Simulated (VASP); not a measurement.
B2AsN:

```
CELL_PARAMETERS angstrom
1.48978 0.83682 4.95124
-1.53014 0.90673 4.95124
0.04036 -1.74355 4.95124
ATOMIC_POSITIONS crystal
N 0.01712 0.98384 0.01171
As 0.49891 0.49902 0.50048
B 0.61527 0.66806 0.62748
B 0.11871 0.09909 0.11033
```

This cell differs from its parent crystal: shear xy strain -4.6%.

Base run:

```yaml
Program: VASP 6.6.1
Functional: PBE
Potentials_or_basis: VASP PAW PBE potentials, release 64 (N, As, B)
Cutoff: 520 eV
k_mesh: 10 × 10 × 10
Occupations: fermi-dirac, width 0.02 eV
Spin: no spin polarisation
```

Its results: band gap on the k mesh zero (band 8 reaches 8.32 eV, above the bottom of band 9 at 8.04 eV); pressure 4.9 GPa; largest force 0.326 eV/Å.

Question: The run is repeated on the same cell with these changes: functional from PBE to r2SCAN; further incar settings from ALGO = Normal; EDIFF = 1e-06; NBANDS = 16 to ALGO = Normal; EDIFF = 1e-07; NBANDS = 16. What comes out?

Answer: Band gap on the k mesh zero (band 8 reaches 8.42 eV, above the bottom of band 9 at 8.21 eV); pressure 2.1 GPa; largest force 0.039 eV/Å.

Caveats: the PAW data sets were made with another functional, which shifts forces and pressure a little (some runs).

Wall times with 4 atoms in the input: PBE single point, 6.5 min; r2SCAN single point, 22 min. They ran on one MPI rank of Intel Xeon 6975P-C (Granite Rapids). Launch command: `mpirun -np 1 vasp_std > vasp.out`. This isn't a like-for-like benchmark. The hosts were shared with other jobs, which can slow a run.
